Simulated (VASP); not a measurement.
# W (Im-3m) in VASP: a series of runs, part 2 of 2

VASP 6.6.1.

## (4) Single point, PBE

This run uses another cell than the first one, of 16.12 Å³/atom.

INCAR

```
SYSTEM = W
  PREC = Accurate
  ENCUT = 500
  EDIFF = 1E-6
  ISMEAR = -1
  SIGMA = 0.05
  LREAL = .FALSE.
  LASPH = .TRUE.
  NELM = 120
  ALGO = Normal
  ISIF = 2
  LWAVE = .FALSE.
  LCHARG = .FALSE.
  GGA = PE
  NBANDS = 13
  GGA_COMPAT = .FALSE.
```

KPOINTS

```
regular mesh
0
G
  13 13 13
  0 0 0
```

POSCAR

```
W
1.0
    2.7562719671     -0.0000000153     -0.0000000264
   -0.9187573080      2.5986381367     -0.0000000264
   -0.9187573080     -1.2993190302      2.2504866637
W
1
Direct
    0.0000000000      0.0000000000      0.0000000000
```

Potentials or basis: VASP PAW PBE potentials, release 64 (W_sv).

The run is started by

```console
cat potpaw_PBE.64/W_sv/POTCAR > POTCAR
mpirun -np 1 vasp_std > vasp.out
```

OUTCAR:

```text
SYSTEM = W
   PREC = Accurate
   ENCUT = 500
   EDIFF = 1E-6
   ISMEAR = -1
   LREAL = .FALSE.
   LASPH = .TRUE.
   NELM = 120
   ISIF = 2
   GGA = PE

 ion  position               nearest neighbor table
   1  0.000  0.000  0.000-

  LATTYP: Found a body centered cubic cell.
 ALAT       =     3.1826687244

  Lattice vectors:

 A1 = (   2.7562719671,  -0.0000000153,  -0.0000000264)
 A2 = (  -0.9187573080,   2.5986381367,  -0.0000000264)
 A3 = (  -0.9187573080,  -1.2993190302,   2.2504866637)

Analysis of symmetry for initial positions (statically):
=====================================================================
 Subroutine PRICEL returns:
 Original cell was already a primitive cell.

 Routine SETGRP: Setting up the symmetry group for a
 body centered cubic supercell.

 Subroutine GETGRP returns: Found 48 space group operations
 (whereof 48 operations were pure point group operations)
 out of a pool of 48 trial point group operations.

The static configuration has the point symmetry O_h .

Analysis of symmetry for dynamics (positions and initial velocities):
=====================================================================
 Subroutine PRICEL returns:
 Original cell was already a primitive cell.

 Routine SETGRP: Setting up the symmetry group for a
 body centered cubic supercell.

 Subroutine GETGRP returns: Found 48 space group operations
 (whereof 48 operations were pure point group operations)
 out of a pool of 48 trial point group operations.

The dynamic configuration has the point symmetry O_h .

 Subroutine INISYM returns: Found 48 space group operations
 (whereof 48 operations are pure point group operations),
 and found     1 'primitive' translations

----------------------------------------------------------------------------------------

                                     Primitive cell

  volume of cell :      16.1192

[... 107 lines left out ...]
  volume/ion in A,a.u.               =      16.12       108.78
  Fermi-wavevector in a.u.,A,eV,Ry     =   1.561958  2.951673 33.194316  2.439713
  Thomas-Fermi vector in A             =   2.664947
   LORBIT       =      0    0 simple, 1 ext, 2 COOP (PROOUT), +10 PAW based schemes
   GGA     = PE    functional components
   LHFCALC =     F    Hartree Fock is set to
   AEXX    =    0.0000 exact exchange contribution
   IVDW    =     0    specifies the selected vdW correction
   LEPSILON=     F    determine dielectric tensor
   LRPA    =     F    only Hartree local field effects (RPA)
 non-spin polarized calculation
  energy-cutoff  :      500.00
  volume of cell :       16.12
 maximum number of plane-waves:       420
   NGX =  9   NGY =  9   NGZ =  9

 number of electron      14.0000001 magnetization

 Free energy of the ion-electron system (eV)
  ---------------------------------------------------
  ext. energy  EPLUGINS =         0.00000000
  ---------------------------------------------------
  free energy    TOTEN  =       -12.96883489 eV

  energy without entropy =      -12.96695370  energy(sigma->0) =      -12.96789430

 E-fermi :  11.2430     XC(G=0): -13.5455

 val. band max:       11.0905010840   @ k =  -0.3077   0.3077   0.2308
 cond. band min:      11.2660050173   @ k =  -0.4615   0.4615   0.2308
 fundamental gap:      0.1755039333
 Fermi energy:        11.2430455852

 k-point     1 :       0.0000    0.0000    0.0000
  band No.  band energies     occupation
      1     -62.9981      2.00000
      2     -26.5845      2.00000
      3     -26.5845      2.00000
      4     -26.5845      2.00000
      5       1.6582      2.00000
      6      10.0042      2.00000
      7      10.0042      2.00000
      8      10.0042      2.00000
      9      13.4268      0.00000
     10      13.4268      0.00000
     11      25.6812      0.00000
     12      25.6812      0.00000
     13      25.6812      0.00000
[... 354 lines left out ...]
  band No.  band energies     occupation
      1     -62.9082      2.00000
      2     -27.4578      2.00000
      3     -26.8537      2.00000
      4     -26.6512      2.00000
      5       5.2238      2.00000
      6       8.1986      2.00000
      7       8.8382      2.00000
      8      13.1951      0.00000
      9      13.8236      0.00000
     10      15.1087      0.00000
     11      25.4433      0.00000
     12      25.6573      0.00000
     13      29.4364      0.00000

 [... further k-points ...]
[... 5 lines left out ...]
  --------------------------------------------------------------------------------------
  -------------------------------------------------------------------------------------
  Total        0.0492777      0.0492777      0.0492777     -0.0000000      0.0000000     -0.0000000
  in kB        4.8979780      4.8979780      4.8979780     -0.0000000      0.0000000     -0.0000000
  external PRESSURE =       4.8979780 kB  Pullay stress =       0.0000000 kB

 VOLUME and BASIS-vectors are now :
 -----------------------------------------------------------------------------
  energy-cutoff  :      500.00
  volume of cell :       16.12
      direct lattice vectors                 reciprocal lattice vectors
     2.756271967 -0.000000015 -0.000000026     0.362808903  0.128272318  0.222174164
    -0.918757308  2.598638137 -0.000000026     0.000000004  0.384816953  0.222174164
    -0.918757308 -1.299319030  2.250486664     0.000000004  0.000000006  0.444348339

 POSITION                                       TOTAL-FORCE (eV/Angst)
 -----------------------------------------------------------------------------------
      0.00000      0.00000      0.00000        -0.000000     -0.000000      0.000000
 -----------------------------------------------------------------------------------
    total drift:                                0.000000      0.000000      0.000000

  FREE ENERGIE OF THE ION-ELECTRON SYSTEM (eV)
  ---------------------------------------------------
  free  energy   TOTEN  =       -12.9688348946 eV

  energy  without entropy=      -12.9669537034  energy(sigma->0) =      -12.96789430
```

Wall time 9.3 s (1 thread of Intel Xeon 8481C, shared host); peak memory 0.13 GiB.

What came out:

```
Free energy            : -12.9688 eV
Pressure               : 0.5 GPa
Band gap on the k mesh : zero (bands 7 and 8 overlap by 5.61 eV)
```

Caveat: spin-orbit coupling is left out, which moves the levels of the heavy elements.

## (5) The runs side by side

```tsv
task	level	cell	gap on the mesh (eV)	pressure (GPa)
single point	PBEsol	a = 2.731 Å, angles 109.5°, 1 atom	none	0.6
relaxation of cell and atoms	PBE	relaxed from a = 2.741 Å, angles 109.5°, 1 atom	none	0.0
single point	PBE	a = 2.756 Å, angles 109.5°, 1 atom	none	0.5
```

Alike in all rows: potentials or basis VASP PAW PBE potentials, release 64 (W_sv); no spin polarisation; k mesh 13 × 13 × 13; cutoff (eV) 500; smearing fermi-dirac 0.05 eV.

Caveats: spin-orbit coupling is left out, which moves the levels of the heavy elements; the PAW data sets were made with another functional, which shifts forces and pressure a little (at least some runs).

Total energies depend on the potentials used, so only differences within one code and one set of settings carry meaning.

The gap in the log of VASP goes by the Fermi energy; the results here count the filled bands.